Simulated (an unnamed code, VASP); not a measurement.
## Two plane-wave programs on TiSi2

```xyz
6
Lattice="0.0000 4.1352 4.2796 2.4039 0.0000 4.2796 2.4039 4.1352 0.0000" Properties=species:S:1:pos:R:3 pbc="T T T"
Ti    3.4312    6.1766    6.3046
Ti    2.2675    4.0980    4.3270
Si    1.2089    0.6924    2.3975
Si    1.2220    3.1650    1.8568
Si    2.3518    1.5007    4.2552
Si    2.7400    7.1110    4.3968
```

Change from the starting cell: all atoms moved at random, sigma 0.15 Å a component.

Alike in both runs: task single point; functional PBE; k mesh 10 × 10 × 10; occupations gaussian, width 0.15 eV; no spin polarisation.

```csv
,VASP,unnamed code
version,VASP 6.6.1,unnamed code
potentials or method,"VASP PAW PBE potentials, release 64 (Ti_sv, Si)","scalar-relativistic, plane waves, PAW"
plane-wave cutoff (eV),520,420
valence electrons in the cell,40,40
```

```csv
,VASP,unnamed code,unnamed code less VASP
gap on the k mesh at the Fermi level (eV),none,none,-
pressure (GPa),11.5,11.5,+0.05
"traceless stress, the component that is largest in VASP (GPa)",-6.46,-6.43,+0.027
rms of the force components (eV/Å),2.053,2.049,-0.0033
```

Atom by atom the forces differ by 0.005 eV/Å (rms over components). A gap of «none» marks a metal or a gap that the smearing closes. With one functional, cell and mesh, what is left measures potentials, basis and numerics.

How long it took:

- unnamed code: 25 s of wall time on 2 threads of an Intel Xeon 6975P-C (Granite Rapids), started by `dft run input.yaml --threads 2 --pin off --max-ram 5120MiB --backend cpu --events-out ev --progress --plain --runs-dir out`.

Each run was timed once on a shared host, so it is rough. A run may also have computed things that aren't shown. The unnamed code was a development build. These times show the scale of the cost.
